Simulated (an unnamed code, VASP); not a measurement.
**TiAl in VASP and in the unnamed code**

```xyz
2
Lattice="2.7677 0.0000 0.0000 0.0000 2.7677 0.0000 0.0000 0.0000 3.9933" Properties=species:S:1:pos:R:3 pbc="T T T"
Ti    1.3838    1.3838    1.9967
Al    0.0000    0.0000    0.0000
```

Alike in both runs: task relaxation of cell and atoms; functional LDA; k mesh 12 × 12 × 12; occupations fermi-dirac, width 0.15 eV; no spin polarisation.

```csv
,VASP,unnamed code
version,VASP 6.6.1,unnamed code
potentials or method,"VASP PAW LDA potentials, release 64 (Ti_sv, Al)","scalar-relativistic, plane waves, PAW"
plane-wave cutoff (eV),600,420
valence electrons in the cell,15,15
```

The unnamed code gave:

- gap on the k mesh at the Fermi level, each at its own relaxed structure (eV): none
- relaxed volume (Å³/atom): 15.33
- relaxed length of the cell vector where the two differ most in proportion (Å): 3.998

**Question.** What did VASP give for the same quantities?

**Answer.** gap on the k mesh at the Fermi level, each at its own relaxed structure (eV): none; relaxed volume (Å³/atom): 15.35; relaxed length of the cell vector where the two differ most in proportion (Å): 4.001.

The unnamed code warns that its potentials were made for another functional, while VASP's fit it. LDA's correlation is that of Perdew and Zunger in VASP and of Perdew and Wang (1992) in the unnamed code. A gap of «none» marks a metal or a gap that the smearing closes.

How long it took:

- unnamed code: 8.2 s of wall time on 4 threads of an Intel Xeon Platinum 8259CL (Skylake/Cascade Lake), started by `dft run input.yaml --threads 4 --pin off --max-ram 10240MiB --backend cpu --events-out ev --progress --plain --runs-dir out`.

Each time is that of a single run on a shared host, so it is rough. The unnamed code's time covers its whole relaxation, of 4 steps. The unnamed code was a development build. These times show the scale of the cost.
